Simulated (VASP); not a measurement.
# GaAs (P6_3/mmc) in VASP: single point with PBE-based global hybrid with 5 % exact exchange

Aim: the single point of GaAs with PBE-based global hybrid with 5 % exact exchange.

Everything below comes from runs of VASP 6.6.1. Logs are shortened: lines on timing, memory, paths and dates and some standing lists are left out, and cuts for length are marked.

## 1. The cell of the first run

It takes space group P6_3/mmc (No. 194, hexagonal). Conventional cell: a = 4.250 Å, b = 4.250 Å, c = 5.773 Å, α = 90.00°, β = 90.00°, γ = 120.00°. Ga (site symmetry -6m2) has 5 As at 2.45 to 2.89 Å within 3.2 Å. As (site symmetry -6m2) has 5 Ga at 2.45 to 2.89 Å within 3.2 Å.

## 2. Single point, PBE-based global hybrid with 5 % exact exchange

File POSCAR:

```
GaAs
1.0
    4.2497555350      0.0000000000      0.0000000000
   -2.1248777675      3.6803962531      0.0000000000
    0.0000000000      0.0000000000      5.7732406470
Ga As
2 2
Direct
    0.3333333333      0.6666666667      0.2500000000
    0.6666666667      0.3333333333      0.7500000000
    0.6666666667      0.3333333333      0.2500000000
    0.3333333333      0.6666666667      0.7500000000
```

File INCAR.step1:

```
SYSTEM = GaAs
PREC = Accurate
ENCUT = 520
EDIFF = 1E-5
ISMEAR = -1
SIGMA = 0.02
LREAL = .FALSE.
LASPH = .TRUE.
NELM = 80
ALGO = Normal
ISIF = 2
LWAVE = .TRUE.
LCHARG = .FALSE.
GGA = PE
NBANDS = 26
KPAR = 4
```

File INCAR.step2:

```
SYSTEM = GaAs
PREC = Accurate
ENCUT = 520
EDIFF = 1E-7
ISMEAR = -1
SIGMA = 0.02
LREAL = .FALSE.
LASPH = .TRUE.
NELM = 80
ALGO = Normal
ISIF = 2
LWAVE = .FALSE.
LCHARG = .FALSE.
GGA = PE
LHFCALC = .TRUE.
AEXX = 0.05
PRECFOCK = Normal
ISTART = 1
NBANDS = 26
KPAR = 4
```

File KPOINTS:

```
Automatic mesh
0
G
  6 6 2
  0 0 0
```

Potentials or basis: VASP PAW PBE potentials, release 64 (Ga_d, As).

Run with:

```console
> cat potpaw_PBE.64/Ga_d/POTCAR potpaw_PBE.64/As/POTCAR > POTCAR
> cp INCAR.step1 INCAR
> mpirun -np 4 vasp_std > vasp.out
> cp INCAR.step2 INCAR
> mpirun -np 4 vasp_std > vasp.out
```

OUTCAR:

```text
SYSTEM = GaAs
   PREC = Accurate
   ENCUT = 520
   EDIFF = 1E-7
   ISMEAR = -1
   LREAL = .FALSE.
   LASPH = .TRUE.
   NELM = 80
   ISIF = 2
   GGA = PE
   LHFCALC = .TRUE.
   AEXX = 0.05
   PRECFOCK = Normal
   ISTART = 1

 ion  position               nearest neighbor table
   1  0.333  0.667  0.250-   3 2.45   3 2.45   3 2.45   4 2.89   4 2.89
   2  0.667  0.333  0.750-   4 2.45   4 2.45   4 2.45   3 2.89   3 2.89
   3  0.667  0.333  0.250-   1 2.45   1 2.45   1 2.45   2 2.89   2 2.89
   4  0.333  0.667  0.750-   2 2.45   2 2.45   2 2.45   1 2.89   1 2.89

  LATTYP: Found a hexagonal cell.
 ALAT       =     4.2497555350
 C/A-ratio  =     1.3584877058

  Lattice vectors:

 A1 = (   4.2497555350,   0.0000000000,   0.0000000000)
 A2 = (  -2.1248777675,   3.6803962531,   0.0000000000)
 A3 = (   0.0000000000,   0.0000000000,   5.7732406470)

Analysis of symmetry for initial positions (statically):
=====================================================================
 Subroutine PRICEL returns:
 Original cell was already a primitive cell.

 Routine SETGRP: Setting up the symmetry group for a
 hexagonal supercell.

 Subroutine GETGRP returns: Found 24 space group operations
 (whereof 12 operations were pure point group operations)
 out of a pool of 24 trial point group operations.

The static configuration has the point symmetry D_3d.
 The point group associated with its full space group is D_6h.

Analysis of symmetry for dynamics (positions and initial velocities):
=====================================================================
 Subroutine PRICEL returns:
 Original cell was already a primitive cell.

 Routine SETGRP: Setting up the symmetry group for a
 hexagonal supercell.

 Subroutine GETGRP returns: Found 24 space group operations
 (whereof 12 operations were pure point group operations)
 out of a pool of 24 trial point group operations.

The dynamic configuration has the point symmetry D_3d.
 The point group associated with its full space group is D_6h.

 Subroutine INISYM returns: Found 24 space group operations
 (whereof 12 operations are pure point group operations),
 and found     1 'primitive' translations

----------------------------------------------------------------------------------------
[... 90 lines left out ...]
   IBRION =     -1    ionic relax: 0-MD 1-quasi-New 2-CG
   NFREE  =      0    steps in history (QN), initial steepest desc. (CG)
   ISIF   =      2    stress and relaxation
   ISYM   =      3    0-nonsym 1-usesym 2-fastsym
   POTIM  = 0.5000    time-step for ionic-motion
   TEBEG  =    0.0;   TEEND  =   0.0 temperature during run
   PSTRESS=    0.0 pullay stress
   NELECT =      36.0000    total number of electrons
   NUPDOWN=      -1.0000    fix difference up-down
   EMIN   =  10.00;   EMAX   =-10.00  energy-range for DOS
   EFERMI =   0.00;   METHOD = LEGACY
   ISMEAR =    -1;   SIGMA  =   0.02  broadening in eV -4-tet -1-fermi 0-gaus
   EFERMI_NEDOS =   21; number of points for ismear=-14 and -15
   IALGO  =     38    algorithm
   IMIX   =      1    mixing-type and parameters
     AMIX     =   0.40;   BMIX     =  1.00
     AMIX_MAG =   1.60;   BMIX_MAG =  1.00
  volume/ion in A,a.u.               =      22.57       152.34
  Fermi-wavevector in a.u.,A,eV,Ry     =   1.204896  2.276923 19.752593  1.451775
  Thomas-Fermi vector in A             =   2.340608
   LORBIT       =      0    0 simple, 1 ext, 2 COOP (PROOUT), +10 PAW based schemes
   GGA     = PE    functional components
   LHFCALC =     T    Hartree Fock is set to
   PRECFOCK=normal    Normal, Fast or Accurate (Low or Medium for compatibility)
   ENCUT4O =  -1.0   cutoff for four orbital integrals eV
   NKREDX  =     1    reduce k-point grid by
   NKREDY  =     1    reduce k-point grid by
   NKREDZ  =     1    reduce k-point grid by
   AEXX    =    0.0500 exact exchange contribution
   HFSCREEN=    0.0000 screening length (either q_TF or 0.3 A-1)
   HFSCREENC=   0.0000 screening length for correlation (either q_TF or 0.3 A-1)
   ENCUTFOCK=  -1.0 apply spherical cutoff to Coloumb kernel
   IVDW    =     0    specifies the selected vdW correction
   LEPSILON=     F    determine dielectric tensor
   LRPA    =     F    only Hartree local field effects (RPA)
 non-spin polarized calculation
  energy-cutoff  :      520.00
  volume of cell :       90.30
 maximum number of plane-waves:      2444
 NGX is ok and might be reduce to    32

 number of electron      36.0000020 magnetization

 Free energy of the ion-electron system (eV)
  ---------------------------------------------------
  ext. energy  EPLUGINS =         0.00000000
  ---------------------------------------------------
  free energy    TOTEN  =       -15.95676244 eV

  energy without entropy =      -15.95479595  energy(sigma->0) =      -15.95577920

 E-fermi :   3.8615     XC(G=0):  -9.2419

 val. band max:        3.7603870106   @ k =   0.3333   0.1667   0.5000
 cond. band min:       3.8683167666   @ k =   0.0000   0.0000   0.5000
 fundamental gap:      0.1079297560
 Fermi energy:         3.8614562748

 k-point     1 :       0.0000    0.0000    0.0000
  band No.  band energies     occupation
      1     -11.7856      2.00000
      2     -11.6726      2.00000
      3     -11.6651      2.00000
      4     -11.6651      2.00000
      5     -11.6650      2.00000
      6     -11.6650      2.00000
[... 395 lines left out ...]
     25      10.2272      0.00000
     26      10.2272      0.00000

------------------------ aborting loop because EDIFF is reached ----------------------------------------

  FORCE on cell =-STRESS in cart. coord.  units (eV):
  Direction    XX          YY          ZZ          XY          YZ          ZX
  --------------------------------------------------------------------------------------
  -------------------------------------------------------------------------------------
  Total        0.6796512      0.6796512      2.5390498     -0.0000000      0.0000000      0.0000000
  in kB       12.0591991     12.0591991     45.0509145     -0.0000000      0.0000000      0.0000000
  external PRESSURE =      23.0564375 kB  Pullay stress =       0.0000000 kB

 VOLUME and BASIS-vectors are now :
 -----------------------------------------------------------------------------
  energy-cutoff  :      520.00
  volume of cell :       90.30
      direct lattice vectors                 reciprocal lattice vectors
     4.249755535  0.000000000  0.000000000     0.235307653  0.135854937  0.000000000
    -2.124877768  3.680396253  0.000000000     0.000000000  0.271709873  0.000000000
     0.000000000  0.000000000  5.773240647     0.000000000  0.000000000  0.173212942

 POSITION                                       TOTAL-FORCE (eV/Angst)
 -----------------------------------------------------------------------------------
     -0.00000      2.45360      1.44331         0.000000      0.000000      0.000000
      2.12488      1.22680      4.32993        -0.000000     -0.000000     -0.000000
      2.12488      1.22680      1.44331         0.000000     -0.000000     -0.000000
     -0.00000      2.45360      4.32993        -0.000000      0.000000      0.000000
 -----------------------------------------------------------------------------------
    total drift:                                0.000000     -0.000000     -0.000000

  FREE ENERGIE OF THE ION-ELECTRON SYSTEM (eV)
  ---------------------------------------------------
  free  energy   TOTEN  =       -15.9567624429 eV

  energy  without entropy=      -15.9547959517  energy(sigma->0) =      -15.95577920
```

OUTCAR.step1:

```text
SYSTEM = GaAs
   PREC = Accurate
   ENCUT = 520
   EDIFF = 1E-5
   ISMEAR = -1
   LREAL = .FALSE.
   LASPH = .TRUE.
[... 624 lines left out ...]
      2.12488      1.22680      4.32993         0.000000     -0.000000      0.000000
      2.12488      1.22680      1.44331         0.000000      0.000000     -0.000000
     -0.00000      2.45360      4.32993         0.000000     -0.000000     -0.000000
 -----------------------------------------------------------------------------------
    total drift:                                0.000000     -0.000000      0.000000

  FREE ENERGIE OF THE ION-ELECTRON SYSTEM (eV)
  ---------------------------------------------------
  free  energy   TOTEN  =       -15.0698926830 eV

  energy  without entropy=      -15.0606515358  energy(sigma->0) =      -15.06527211
```

Wall time 70 min (4 MPI ranks of Oxide Virtual Turin-like, shared host); peak memory 0.23 GiB.

Results:

| Quantity | Value |
| --- | --- |
| Free energy | -15.9568 eV |
| Pressure | 2.3 GPa |
| Band gap on the k mesh | zero (bands 18 and 19 overlap by 0.54 eV) |

Stress tensor (GPa, compression positive):
```
1.21 0.00 0.00
0.00 1.21 0.00
0.00 0.00 4.51
```

Caveat: the k points lie up to 0.54 Å⁻¹ apart, too coarse for converged energies and pressures of a metal; the PAW data sets were made with another functional, which shifts forces and pressure a little.

The gap in the log of VASP goes by the Fermi energy; the results here count the filled bands.